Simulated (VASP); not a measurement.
Ti:

```xyz
2
Lattice="2.9200 0.0000 0.0000 -1.4600 2.5288 0.0000 0.0000 0.0000 4.7684" Properties=species:S:1:pos:R:3 pbc="T T T"
Ti    0.0000    1.6859    1.1921
Ti    1.4600    0.8429    3.5763
```

| Quantity | Value |
| --- | --- |
| Program | VASP 6.6.1 |
| Task | relaxation of cell and atoms |
| Functional | PBEsol |
| Potentials or basis | VASP PAW PBE potentials, release 64 (Ti_sv) |
| Cutoff | 500 eV |
| k mesh | 7 × 7 × 4 |
| Occupations | methfessel-paxton, width 0.1 eV |
| Spin | no spin polarisation |

At the start: pressure -5.8 GPa; volume 17.60 Å³/atom.

Task: Where does the relaxation end?

Result: Over 6 steps the energy falls by 18.1 meV/atom and the volume is 16.69 Å³/atom (-5.2 %); space group P6_3/mmc (No. 194, to 0.1 Å) before and after.

Step by step:
| step | energy change (eV) | largest force (eV/Å) | pressure (GPa) | volume (Å³) |
| --- | --- | --- | --- | --- |
| 1 | 0.0000 | 0.0000 | -5.79 | 35.21 |
| 2 | -0.0148 | 0.0000 | 5.22 | 32.07 |
| 3 | -0.0353 | 0.0000 | 0.06 | 33.38 |
| 4 | -0.0353 | 0.0000 | 0.20 | 33.35 |
| 5 | -0.0360 | 0.0000 | 0.13 | 33.36 |
| 6 | -0.0361 | 0.0000 | 0.08 | 33.37 |

Final structure:
```xyz
2
Lattice="2.8836 0.0000 0.0000 -1.4418 2.4973 0.0000 0.0000 0.0000 4.6345" Properties=species:S:1:pos:R:3 pbc="T T T"
Ti    0.0000    1.6649    1.1586
Ti    1.4418    0.8324    3.4759
```

Caveat: the PAW data sets were made with another functional, which shifts forces and pressure a little.

The PBEsol cell relaxation behind this (2 atoms in its input) needed 54 s of wall time on one MPI rank of Intel Xeon 8481C. Launch command: `mpirun -np 1 vasp_std > vasp.out`. The host was shared with other jobs.
